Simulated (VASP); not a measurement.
Input of a VASP 6.6.1 run:

The input INCAR:

```
  ALGO = Normal
  EDIFF = 1E-6
  ENCUT = 600
  GGA = PS
  GGA_COMPAT = F
  ISIF = 2
  ISMEAR = -1
  LASPH = T
  LCHARG = F
  LREAL = F
  LWAVE = F
  NBANDS = 15
  NELM = 120
  PREC = Accurate
  SIGMA = 0.1
```

KPOINTS

```
k-points
0
Gamma
  6 6 6
```

File POSCAR:

```
TiC
1.0
    0.0198300000      2.0669200000      2.2040700000
    2.2045800000      0.0253100000      2.1985900000
    2.2770600000      2.1339100000     -0.0471600000
Ti C
1 1
Direct
    0.0015028315      0.9876959880      0.9941797239
    0.5118700000      0.4943200000      0.5081400000
```

Potentials or basis: VASP PAW PBE potentials, release 64 (Ti_sv, C).

The run is started by

```sh
$ cat potpaw_PBE.64/Ti_sv/POTCAR potpaw_PBE.64/C/POTCAR > POTCAR
$ mpirun -np 1 vasp_std > vasp.out
```

Predict the pressure.

-8.2 GPa.

What does it give for the band gap on the k mesh?

Zero (bands 8 and 9 overlap by 1.46 eV).

Forces on the atoms (eV/Å):
```
Ti   0.363  0.649  0.226
C   -0.363 -0.649 -0.226
```

Caveat: the k points lie up to 0.42 Å⁻¹ apart, too coarse for converged energies and pressures of a metal; the PAW data sets were made with another functional, which shifts forces and pressure a little.

Time and hardware: the PBEsol single point behind this (2 atoms in its input) needed 42 s on one MPI rank of Intel Xeon 8481C. The host was shared, so the time is rough.
